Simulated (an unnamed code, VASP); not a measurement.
# ZrH3 in VASP and in the unnamed code

Contents of INCAR:

```
PREC = Accurate
ENCUT = 500
EDIFF = 1E-6
ISMEAR = -1
SIGMA = 0.1
LREAL = False
LASPH = True
NELM = 120
ALGO = Normal
ISIF = 2
LWAVE = False
LCHARG = False
GGA = PS
NBANDS = 16
GGA_COMPAT = False
```

KPOINTS

```
Automatic mesh
0
Gamma
  4 4 4
```

File POSCAR:

```
ZrH3
1.0
    3.1260380000      0.0000000000      0.0000000000
    0.0000000000      3.1260380000      0.0000000000
    0.0000000000      0.0000000000      3.1260380000
Zr H
1 3
Direct
    0.0000582158      0.0004406337     -0.0002579647
   -0.0029755996      0.4553644315      0.4986333334
    0.4936221495     -0.0201066342      0.5122514521
    0.5040849298      0.5248648931      0.0124609944
```

Input for the unnamed code:

```yaml
crystal:
  lattice:
    - [3.126038, 0.0, 0.0]
    - [0.0, 3.126038, 0.0]
    - [0.0, 0.0, 3.126038]
  atoms:
    - { symbol: Zr, position: [5.821578174662443e-05, 0.0004406337442336563, -0.0002579647086850475] }
    - { symbol: H, position: [-0.0029755995554889077, 0.4553644314797804, 0.4986333334454981] }
    - { symbol: H, position: [0.4936221495084124, -0.020106634215203437, 0.5122514521269997] }
    - { symbol: H, position: [0.5040849298455985, 0.5248648931454442, 0.012460994353631301] }
basis:
  ecutwfc: 530.0
kpoints:
  mp_grid:
    grid: [4, 4, 4]
hamiltonian:
  xc: pbesol
  pseudopotentials:
    kind: paw
scf:
  max_iter: 60
  convergence:
    dr2_threshold: 1.0e-05
  mixing:
    algorithm: msr1
    beta: 0.1
  occupations:
    method: fermi_dirac
output:
  forces: true
```

Alike in both runs: task single point; functional PBEsol; k mesh 4 × 4 × 4; no spin polarisation.

```csv
,VASP,unnamed code
version,VASP 6.6.1,unnamed code
potentials or method,"VASP PAW PBE potentials, release 64 (Zr_sv, H), cutoff 500 eV","plane waves, PAW"
occupations,"fermi-dirac, width 0.1 eV",fermi-dirac
valence electrons in the cell,15,15
```

VASP gave:

* rms of the force components (eV/Å): 0.130

Problem. Which values does the unnamed code return?

Solution. rms of the force components (eV/Å): 0.128.

VASP's potentials were made for PBE, not for PBEsol. Atom by atom the forces differ by 0.001 eV/Å (rms over components). The unnamed code's warnings: force scf threshold loose.

The k mesh is coarse, so the values compare programs but aren't converged.
